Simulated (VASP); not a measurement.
Write the native input for VASP 6.6.1 that does the following.

* Task: single point
* Functional: PBEsol
* Dispersion: D4
* Potentials or basis: VASP PAW PBE potentials, release 64 (S, Hf_pv)
* Cutoff: 400 eV
* k mesh: 12 × 12 × 1
* Occupations: gaussian, width 0.04 eV
* Spin: no spin polarisation
* Dipole correction: yes
* Further INCAR settings: ALGO = Normal; EDIFF = 1e-06; NBANDS = 18; NELMDL = -8

The structure of HfS2 lies in POSCAR:

```
HfS2
1.0
    3.5231397407      0.0000000000      0.0000000000
   -1.7615698703      3.0511285165      0.0000000000
    0.0000000000      0.0000000000     24.7000000000
S Hf
2 1
Direct
    0.3333333333      0.6666666667      0.5756617135
    0.0000000000      0.0000000000      0.6954301105
    0.6666666667      0.3333333333      0.6357355074
```

The input as run:

INCAR

```
SYSTEM = HfS2
PREC = Accurate
ENCUT = 400
EDIFF = 1E-6
ISMEAR = 0
SIGMA = 0.04
LREAL = .False.
LASPH = .True.
NELM = 120
ALGO = Normal
ISIF = 2
LWAVE = .False.
LCHARG = .False.
LDIPOL = .True.
IDIPOL = 3
DIPOL = 0.5 0.5 0.636
GGA = PS
IVDW = 13
NBANDS = 18
GGA_COMPAT = .False.
NELMDL = -8
```

KPOINTS

```
Automatic mesh
0
Gamma
  12 12 1
  0 0 0
```

Potentials or basis: VASP PAW PBE potentials, release 64 (S, Hf_pv).

Command:

```sh
$ cat potpaw_PBE.64/S/POTCAR potpaw_PBE.64/Hf_pv/POTCAR > POTCAR
$ mpirun -np 1 vasp_std > vasp.out
```

Results of the run:

```json
{
 "Largest force": "0.128 eV/Å",
 "Band gap on the k mesh": "0.84 eV (least direct gap 1.91 eV)",
 "Dispersion energy per atom": "-0.103 eV"
}
```

Caveat: the PAW data sets were made with another functional, which shifts forces and pressure a little; spin-orbit coupling is left out, which moves the levels of the heavy elements.

Run time: 89 s on 1 thread of Intel Xeon 8481C, with other jobs on the host, peak memory 0.29 GiB.
